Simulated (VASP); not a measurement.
# Fe (Im-3m) in VASP: notebook

The runs below take Fe through single point, with PBE.

All numbers are computed with VASP 6.6.1; they aren't measurements. Logs are shortened: lines on timing, memory, paths and dates and some standing lists are left out, and cuts for length are marked.

### 1 The cell of the first run

The structure is cubic, space group Im-3m (No. 229). The conventional cell has a = 2.831 Å, b = 2.831 Å, c = 2.831 Å, α = 90.00°, β = 90.00°, γ = 90.00°. Within 3.2 Å of Fe (site symmetry m-3m) lie 14 Fe at 2.45 to 2.83 Å.

### 2 Single point, PBE, collinear spin, ferromagnetic start

Contents of INCAR:

```
  ALGO = Fast
  EDIFF = 1E-6
  ENCUT = 520
  GGA = PE
  ISIF = 2
  ISMEAR = 0
  ISPIN = 2
  LASPH = True
  LCHARG = False
  LMAXMIX = 4
  LORBIT = 11
  LREAL = False
  LWAVE = False
  MAGMOM = 2.5 2.5
  NBANDS = 19
  NELM = 150
  PREC = Accurate
  SIGMA = 0.05
```

Contents of KPOINTS:

```
k-points
0
Gamma
  14 14 10
```

Contents of POSCAR:

```
Fe
1.0
    1.4155932729     -1.4155932729      1.4155932729
   -1.4155932729      1.4155932729      1.4155932729
   -2.8311865458     -2.8311865458      0.0000000000
Fe
2
Direct
    0.0000000000      0.0000000000      0.0000000000
    0.5000000000      0.5000000000      0.5000000000
```

Potentials or basis: VASP PAW PBE potentials, release 64 (Fe).

Started as:

```console
$ cat potpaw_PBE.64/Fe/POTCAR > POTCAR
$ mpirun -np 1 vasp_std > vasp.out
```

OUTCAR:

```text
EDIFF = 1E-6
   ENCUT = 520
   GGA = PE
   ISIF = 2
   ISMEAR = 0
   ISPIN = 2
   LASPH = True
   LORBIT = 11
   LREAL = False
   NELM = 150
   PREC = Accurate

 ion  position               nearest neighbor table
   1  0.000  0.000  0.000-   2 2.45   2 2.45   2 2.45   2 2.45   2 2.83   2 2.83   2 2.83   2 2.83

   2  0.500  0.500  0.500-   1 2.45   1 2.45   1 2.45   1 2.45   1 2.83   1 2.83   1 2.83   1 2.83

  LATTYP: Found a base centered orthorhombic cell.
 ALAT       =     2.8311865458
 B/A-ratio  =     1.4142135624
 C/A-ratio  =     1.4142135624

  Lattice vectors:

 A1 = (   1.4155932729,  -1.4155932729,   1.4155932729)
 A2 = (  -1.4155932729,   1.4155932729,   1.4155932729)
 A3 = (  -2.8311865458,  -2.8311865458,   0.0000000000)

Analysis of symmetry for initial positions (statically):
=====================================================================
 Subroutine PRICEL returns following result:

  LATTYP: Found a body centered cubic cell.
 ALAT       =     2.8311865458

  Lattice vectors:

 A1 = (   1.4155932729,  -1.4155932729,  -1.4155932729)
 A2 = (   1.4155932729,   1.4155932729,   1.4155932729)
 A3 = (  -1.4155932729,  -1.4155932729,   1.4155932729)

   2 primitive cells build up your supercell.

 Routine SETGRP: Setting up the symmetry group for a
 base centered orthorhombic supercell.

 Subroutine GETGRP returns: Found  8 space group operations
 (whereof  8 operations were pure point group operations)
 out of a pool of  8 trial point group operations.

The static configuration has the point symmetry D_2h.

Analysis of symmetry for dynamics (positions and initial velocities):
=====================================================================
 Subroutine PRICEL returns following result:

  LATTYP: Found a body centered cubic cell.
 ALAT       =     2.8311865458

  Lattice vectors:

 A1 = (   1.4155932729,  -1.4155932729,  -1.4155932729)
 A2 = (   1.4155932729,   1.4155932729,   1.4155932729)
 A3 = (  -1.4155932729,  -1.4155932729,   1.4155932729)

   2 primitive cells build up your supercell.

 Routine SETGRP: Setting up the symmetry group for a
 base centered orthorhombic supercell.

 Subroutine GETGRP returns: Found  8 space group operations
 (whereof  8 operations were pure point group operations)
 out of a pool of  8 trial point group operations.

The dynamic configuration has the point symmetry D_2h.

Analysis of structural, dynamic, and magnetic symmetry:
=====================================================================
 Subroutine PRICEL returns following result:

  LATTYP: Found a body centered cubic cell.
 ALAT       =     2.8311865458

  Lattice vectors:

 A1 = (   1.4155932729,  -1.4155932729,  -1.4155932729)
 A2 = (   1.4155932729,   1.4155932729,   1.4155932729)
 A3 = (  -1.4155932729,  -1.4155932729,   1.4155932729)

   2 primitive cells build up your supercell.

 Routine SETGRP: Setting up the symmetry group for a
 base centered orthorhombic supercell.

 Subroutine GETGRP returns: Found  8 space group operations
 (whereof  8 operations were pure point group operations)
 out of a pool of  8 trial point group operations.

The overall configuration has the point symmetry D_2h.

 Subroutine INISYM returns: Found  8 space group operations
 (whereof  8 operations are pure point group operations),
 and found     2 'primitive' translations

----------------------------------------------------------------------------------------

                                     Primitive cell

  volume of cell :      11.3469

  direct lattice vectors                    reciprocal lattice vectors
     1.415593273 -1.415593273 -1.415593273     0.353208799 -0.353208799  0.000000000
     1.415593273  1.415593273  1.415593273     0.353208799 -0.000000000  0.353208799
    -1.415593273 -1.415593273  1.415593273     0.000000000 -0.353208799  0.353208799

  length of vectors
     2.451879472  2.451879472  2.451879472     0.499512674  0.499512674  0.499512674

  position of ions in fractional coordinates (direct lattice)
     0.000000000  0.000000000  0.000000000

  ion indices of the primitive-cell ions
   primitive index   ion index
                 1           1

----------------------------------------------------------------------------------------

 KPOINTS: k-points

Automatic generation of k-mesh.
 Grid dimensions read from file:
 generate k-points for:   14   14   10

 Generating k-lattice:

  Cartesian coordinates                     Fractional coordinates (reciprocal lattice)
     0.012614600 -0.012614600  0.025229200     0.071428571  0.000000000  0.000000000
    -0.012614600  0.012614600  0.025229200     0.000000000  0.071428571  0.000000000
    -0.017660440 -0.017660440  0.000000000     0.000000000  0.000000000  0.100000000

  Length of vectors
     0.030899333  0.030899333  0.024975634

  Shift w.r.t. Gamma in fractional coordinates (k-lattice)
     0.000000000  0.000000000  0.000000000

 Subroutine IBZKPT returns following result:
 ===========================================

 Found    342 irreducible k-points:

 Following reciprocal coordinates:
            Coordinates               Weight
  0.000000  0.000000  0.000000      1.000000
  0.071429  0.000000  0.000000      4.000000
  0.142857  0.000000  0.000000      4.000000
  0.214286  0.000000  0.000000      4.000000
  0.285714  0.000000  0.000000      4.000000
  0.357143  0.000000  0.000000      4.000000
[... 16 lines left out ...]
  0.214286  0.142857  0.000000      4.000000
  0.285714  0.142857  0.000000      4.000000
 [... further k-points ...]
   k-points           NKPTS =    342   k-points in BZ     NKDIM =    342   number of bands    NBANDS=     19
   number of dos      NEDOS =    301   number of ions     NIONS =      2
   total plane-waves  NPLWV =   9720
   dimension x,y,z NGX =    18 NGY =   18 NGZ =   30
   dimension x,y,z NGXF=    36 NGYF=   36 NGZF=   60
   ions per type =               2
   NGX,Y,Z   is equivalent  to a cutoff of  12.20, 12.20, 12.46 a.u.
   NGXF,Y,Z  is equivalent  to a cutoff of  24.41, 24.41, 24.91 a.u.
 SYSTEM =  unknown system
   PREC   = accura    normal or accurate (medium, high low for compatibility)
   ISTART =      0    job   : 0-new  1-cont  2-samecut
   ICHARG =      2    charge: 1-file 2-atom 10-const
   ISPIN  =      2    spin polarized calculation?
   LNONCOLLINEAR =      F non collinear calculations
   LSORBIT =      F    spin-orbit coupling
   LASPH  =      T    aspherical Exc in radial PAW
   ENCUT  =  520.0 eV  38.22 Ry    6.18 a.u.   4.56  4.56  7.44*2*pi/ulx,y,z
   NELM   =    150;   NELMIN=  2; NELMDL= -5     # of ELM steps
   EDIFF  = 0.1E-05   stopping-criterion for ELM
   LREAL  =      F    real-space projection
   EDIFFG = 0.1E-04   stopping-criterion for IOM
   NSW    =      0    number of steps for IOM
   IBRION =     -1    ionic relax: 0-MD 1-quasi-New 2-CG
   NFREE  =      0    steps in history (QN), initial steepest desc. (CG)
   ISIF   =      2    stress and relaxation
   ISYM   =      2    0-nonsym 1-usesym 2-fastsym
   POTIM  = 0.5000    time-step for ionic-motion
   TEBEG  =    0.0;   TEEND  =   0.0 temperature during run
   PSTRESS=    0.0 pullay stress
   NELECT =      16.0000    total number of electrons
   NUPDOWN=      -1.0000    fix difference up-down
   EMIN   =  10.00;   EMAX   =-10.00  energy-range for DOS
   EFERMI =   0.00;   METHOD = LEGACY
   ISMEAR =     0;   SIGMA  =   0.05  broadening in eV -4-tet -1-fermi 0-gaus
   EFERMI_NEDOS =   21; number of points for ismear=-14 and -15
   IALGO  =     68    algorithm
   IMIX   =      4    mixing-type and parameters
     AMIX     =   0.40;   BMIX     =  1.00
     AMIX_MAG =   1.60;   BMIX_MAG =  1.00
  volume/ion in A,a.u.               =      11.35        76.57
  Fermi-wavevector in a.u.,A,eV,Ry     =   1.457068  2.753458 28.885791  2.123046
  Thomas-Fermi vector in A             =   2.573912
   LORBIT       =     11    0 simple, 1 ext, 2 COOP (PROOUT), +10 PAW based schemes
   GGA     = PE    functional components
   LHFCALC =     F    Hartree Fock is set to
   AEXX    =    0.0000 exact exchange contribution
   IVDW    =     0    specifies the selected vdW correction
   LEPSILON=     F    determine dielectric tensor
   LRPA    =     F    only Hartree local field effects (RPA)
 spin polarized calculation
 RMM-DIIS sequential band-by-band and
 Gauss-broadening in eV      SIGMA  =   0.05
  energy-cutoff  :      520.00
  volume of cell :       22.69
 maximum number of plane-waves:       633
   NGX =  9   NGY =  9   NGZ = 15

 number of electron      15.9999989 magnetization       4.3626653

 Free energy of the ion-electron system (eV)
  ---------------------------------------------------
  ext. energy  EPLUGINS =         0.00000000
  ---------------------------------------------------
  free energy    TOTEN  =       -16.48894056 eV

  energy without entropy =      -16.48683336  energy(sigma->0) =      -16.48788696

 E-fermi :   5.8324     XC(G=0): -13.1239

 val. band max:        5.8304828789   @ k =   0.2857   0.1429   0.3000
 cond. band min:       5.8344629398   @ k =   0.5000   0.4286   0.1000
 fundamental gap:      0.0039800609
 Fermi energy:         5.8324318307

 spin component 1

 k-point     1 :       0.0000    0.0000    0.0000
  band No.  band energies     occupation
      1      -2.6069      1.00000
      2       0.9077      1.00000
      3       2.4522      1.00000
      4       3.5366      1.00000
      5       3.5370      1.00000
      6       3.5381      1.00000
[... 505 lines left out ...]
      6       3.5640      1.00000
[... 11 lines left out ...]
     18      26.6503      0.00000
     19      28.3454      0.00000

 [... further k-points ...]

 spin component 2

 k-point     1 :       0.0000    0.0000    0.0000
  band No.  band energies     occupation
      1      -2.4336      1.00000
      2       2.1851      1.00000
      3       4.1552      1.00000
      4       5.4237      1.00000
      5       5.4306      1.00000
      6       5.4384      1.00000
[... 505 lines left out ...]
      6       5.3596      1.00000
[... 11 lines left out ...]
     18      27.0765      0.00000
     19      28.7994      0.00000

 [... further k-points ...]

------------------------ aborting loop because EDIFF is reached ----------------------------------------

  FORCE on cell =-STRESS in cart. coord.  units (eV):
  Direction    XX          YY          ZZ          XY          YZ          ZX
  --------------------------------------------------------------------------------------
  -------------------------------------------------------------------------------------
  Total       -0.0320351     -0.0320351     -0.0460116     -0.0383989      0.0000000      0.0000000
  in kB       -2.2616838     -2.2616838     -3.2484196     -2.7109679      0.0000000      0.0000000
  external PRESSURE =      -2.5905957 kB  Pullay stress =       0.0000000 kB

 VOLUME and BASIS-vectors are now :
 -----------------------------------------------------------------------------
  energy-cutoff  :      520.00
  volume of cell :       22.69
      direct lattice vectors                 reciprocal lattice vectors
     1.415593273 -1.415593273  1.415593273     0.176604400 -0.176604400  0.353208799
    -1.415593273  1.415593273  1.415593273    -0.176604400  0.176604400  0.353208799
    -2.831186546 -2.831186546  0.000000000    -0.176604400 -0.176604400  0.000000000

 POSITION                                       TOTAL-FORCE (eV/Angst)
 -----------------------------------------------------------------------------------
      0.00000      0.00000      0.00000         0.000000     -0.000000     -0.000000
     -1.41559     -1.41559      1.41559        -0.000000      0.000000      0.000000
 -----------------------------------------------------------------------------------
    total drift:                                0.000000     -0.000000     -0.000000

  FREE ENERGIE OF THE ION-ELECTRON SYSTEM (eV)
  ---------------------------------------------------
  free  energy   TOTEN  =       -16.4889405584 eV

  energy  without entropy=      -16.4868333577  energy(sigma->0) =      -16.48788696

 total charge

# of ion       s       p       d       tot
------------------------------------------
    1        0.488   0.541   6.242   7.271
    2        0.488   0.541   6.242   7.271
--------------------------------------------------
tot          0.976   1.082  12.483  14.541

 magnetization (x)

# of ion       s       p       d       tot
------------------------------------------
    1       -0.013  -0.053   2.243   2.177
    2       -0.013  -0.053   2.243   2.177
--------------------------------------------------
tot         -0.026  -0.105   4.485   4.354
```

It took 3 min on 1 thread of Intel Xeon 8481C, shared host; peak memory 0.3 GiB.

What came out:

```yaml
Free_energy: -16.4889 eV
Pressure: -0.3 GPa
Net_moment: 4.36 μB per cell
Site_moments: Fe +2.18 μB
Valence_electrons_inside_the_program's_atomic_spheres: Fe 7.27
```

### 3 Single point, PBE, collinear spin, antiferromagnetic start

Contents of INCAR:

```
PREC = Accurate ; ENCUT = 520
EDIFF = 1E-6 ; ISMEAR = 0
SIGMA = 0.05 ; LREAL = False
LASPH = True ; NELM = 150
ALGO = Normal ; ISIF = 2
LWAVE = False ; LCHARG = False
ISPIN = 2 ; MAGMOM = 2.5 -2.5
LORBIT = 11 ; LMAXMIX = 4
GGA = PE ; NBANDS = 19
```

Contents of KPOINTS:

```
Automatic mesh
0
Gamma
  14 14 10
```

POSCAR is that of step 2.

Potentials or basis: VASP PAW PBE potentials, release 64 (Fe).

Started as:

```console
$ cat potpaw_PBE.64/Fe/POTCAR > POTCAR
$ mpirun -np 1 vasp_std > vasp.out
```

Wall time 2.7 min (1 thread of Intel Xeon 8481C, shared host); peak memory 0.3 GiB.

Results (log left out):

| Quantity | Value |
| --- | --- |
| Free energy | -16.0533 eV |
| Pressure | -2.6 GPa |
| Band gap on the k mesh | zero (filled and empty bands overlap) |
| Net moment | 0.00 μB per cell |
| Site moments | Fe +1.95, -1.95 μB |
| Valence electrons inside the program's atomic spheres | Fe 7.26 |

Stress tensor (GPa, compression positive):
```
-5.59  6.53  0.00
 6.53 -5.59  0.00
 0.00  0.00  3.41
```

Levels at points of the mesh, in eV from the Fermi level:
Spin up:
| k point | band 5 | band 6 | band 7 | band 8 | band 9 | band 10 | band 11 | band 12 |
| --- | --- | --- | --- | --- | --- | --- | --- | --- |
| (0.00, 0.00, 0.00) | -1.89 | -1.38 | -1.31 | -0.96 | 0.29 | 1.05 | 1.27 | 1.37 |
| (0.50, 0.00, 0.00) | -2.11 | -1.76 | -1.43 | -0.87 | 0.84 | 1.45 | 2.24 | 3.33 |
| (0.50, 0.50, 0.00) | -0.17 | 0.22 | 0.31 | 0.32 | 0.96 | 1.00 | 1.80 | 7.74 |
| (0.00, 0.00, 0.50) | -1.63 | -1.46 | -1.37 | -1.33 | -1.28 | 0.46 | 0.89 | 1.22 |
| (0.50, 0.00, 0.50) | -1.04 | -1.01 | 0.28 | 0.36 | 0.58 | 1.13 | 1.15 | 1.67 |
| (0.50, 0.50, 0.50) | -2.21 | -1.52 | -0.54 | 0.09 | 0.23 | 1.79 | 5.12 | 5.59 |
Spin down:
| k point | band 4 | band 5 | band 6 | band 7 | band 8 | band 9 | band 10 | band 11 | band 12 | band 13 |
| --- | --- | --- | --- | --- | --- | --- | --- | --- | --- | --- |
| (0.00, 0.00, 0.00) | -2.01 | -1.89 | -1.38 | -1.31 | -0.96 | 0.29 | 1.05 | 1.27 | 1.37 | 7.73 |
| (0.50, 0.00, 0.00) | -2.89 | -2.11 | -1.76 | -1.43 | -0.87 | 0.84 | 1.45 | 2.24 | 3.33 | 10.99 |
| (0.50, 0.50, 0.00) | -3.09 | -0.17 | 0.22 | 0.31 | 0.32 | 0.96 | 1.00 | 1.80 | 7.74 | 9.78 |
| (0.00, 0.00, 0.50) | -2.66 | -1.63 | -1.46 | -1.37 | -1.33 | -1.28 | 0.46 | 0.89 | 1.22 | 15.73 |
| (0.50, 0.00, 0.50) | -2.65 | -1.04 | -1.01 | 0.28 | 0.36 | 0.58 | 1.13 | 1.15 | 1.67 | 7.63 |
| (0.50, 0.50, 0.50) | -2.37 | -2.21 | -1.52 | -0.54 | 0.09 | 0.23 | 1.79 | 5.12 | 5.59 | 7.69 |

Caveat: the stress differs along the axes, from -6 to 3 GPa; the antiferromagnetic order is the one typed at the start, and another may lie lower.
